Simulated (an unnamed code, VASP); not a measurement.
## NaI in VASP and in the unnamed code

The input POSCAR:

```
NaI
1.0
    0.0000000000      3.3248470000      3.3248470000
    3.3248470000      0.0000000000      3.3248470000
    3.3248470000      3.3248470000      0.0000000000
Na I
1 1
Direct
    0.0000000000      0.0000000000      0.0000000000
    0.5000000000      0.5000000000      0.5000000000
```

Contents of INCAR.step1:

```
SYSTEM = NaI
PREC     = Accurate       ! precision mode
ENCUT    = 550            ! plane-wave cutoff, eV
ISMEAR   = 0              ! smearing method
SIGMA    = 0.2439         ! smearing width, eV
LREAL    = .FALSE.        ! projectors in reciprocal space
LASPH    = .TRUE.         ! aspherical terms in the spheres
NELM     = 120            ! most SCF steps
NBANDS   = 14             ! bands
GGA      = PE             ! functional
ALGO     = Normal         ! electronic algorithm
EDIFF    = 1E-5           ! SCF threshold, eV
LWAVE    = .TRUE.         ! write WAVECAR
LCHARG   = .FALSE.        ! write CHGCAR
GGA_COMPAT= .FALSE.
```

File INCAR.step2:

```
SYSTEM = NaI
PREC     = Accurate       ! precision mode
ENCUT    = 550            ! plane-wave cutoff, eV
EDIFF    = 1E-6           ! SCF threshold, eV
ISMEAR   = 0              ! smearing method
SIGMA    = 0.2439         ! smearing width, eV
LREAL    = .FALSE.        ! projectors in reciprocal space
LASPH    = .TRUE.         ! aspherical terms in the spheres
NELM     = 120            ! most SCF steps
ALGO     = Normal         ! electronic algorithm
ISIF     = 2              ! what is computed and relaxed
LWAVE    = .FALSE.        ! write WAVECAR
LCHARG   = .TRUE.         ! write CHGCAR
METAGGA  = R2SCAN         ! meta-GGA
LMIXTAU  = .TRUE.       
LELF     = .TRUE.         ! ELF
LVHAR    = .TRUE.       
NBANDS   = 14             ! bands
ISTART   = 1            
GGA_COMPAT= .FALSE.
```

KPOINTS

```
Automatic mesh
0
G
  7 7 7
  0 0 0
```

Input for the unnamed code:

```yaml
crystal:
  lattice:
    - [0.0, 3.324847, 3.324847]
    - [3.324847, 0.0, 3.324847]
    - [3.324847, 3.324847, 0.0]
  atoms:
    - { symbol: Na, position: [0.0, 0.0, 0.0] }
    - { symbol: I, position: [0.5, 0.5, 0.5] }
  symmetry: { tolerance: 0.0003 }
kpoints:
  mp_grid: { grid: [7, 7, 7], shift: [0, 0, 0] }
  band_path:
    path:
      - [0.0, 0.0, 0.0]
      - [0.5, 0.0, 0.5]
      - [0.625, 0.25, 0.625]
      - [0.375, 0.375, 0.75]
      - [0.0, 0.0, 0.0]
      - [0.5, 0.5, 0.5]
      - [0.5, 0.25, 0.75]
      - [0.5, 0.0, 0.5]
    npoints: 8
magnetization:
  spin_polarized: false
scf:
  occupations: { method: gaussian, width: 0.2439 }
  lower_state_search: "off"
  max_iter: 200
hamiltonian:
  pseudopotentials: { kind: paw }
  xc: r2scan
basis:
  ecutwfc: 500
  fft_grid_basis: typed
output:
  forces: true
  stress: true
  eigenvalues: true
  bader: true
  populations: true
  elf: true
  write_potential: true
  volumetric_format: npy
  dos:
    e_range: [-12, 8]
    de: 0.05
    projected: { site_lists: { I: [I], Na: [Na] } }
checkpoint:
  read: saved_state
```

Alike in both runs: task single point; functional r2SCAN; k mesh 7 × 7 × 7; occupations gaussian, width 0.2439 eV; no spin polarisation.

|  | VASP | unnamed code |
| --- | --- | --- |
| version | VASP 6.6.1 | unnamed code |
| potentials or method | VASP PAW PBE potentials, release 64 (Na_pv, I), cutoff 550 eV | PAW plane waves |
| valence electrons in the cell | 14 | 26 |

VASP gave:

| Item | Value |
| --- | --- |
| gap on the k mesh at the Fermi level (eV) | 4.21 |
| pressure (GPa) | -1.3 |

Question: Estimate the unnamed code's values.

Answer: gap on the k mesh at the Fermi level (eV): 4.20; pressure (GPa): -1.2.

VASP's potentials were made for PBE, not for r2SCAN. The functional is the same, so the differences come from potentials, cutoffs and numerics. VASP's potentials hold 14 valence electrons a cell and the unnamed code's 26, so a difference there can come from the potentials and not from the codes.

Neither program's run includes spin-orbit coupling.
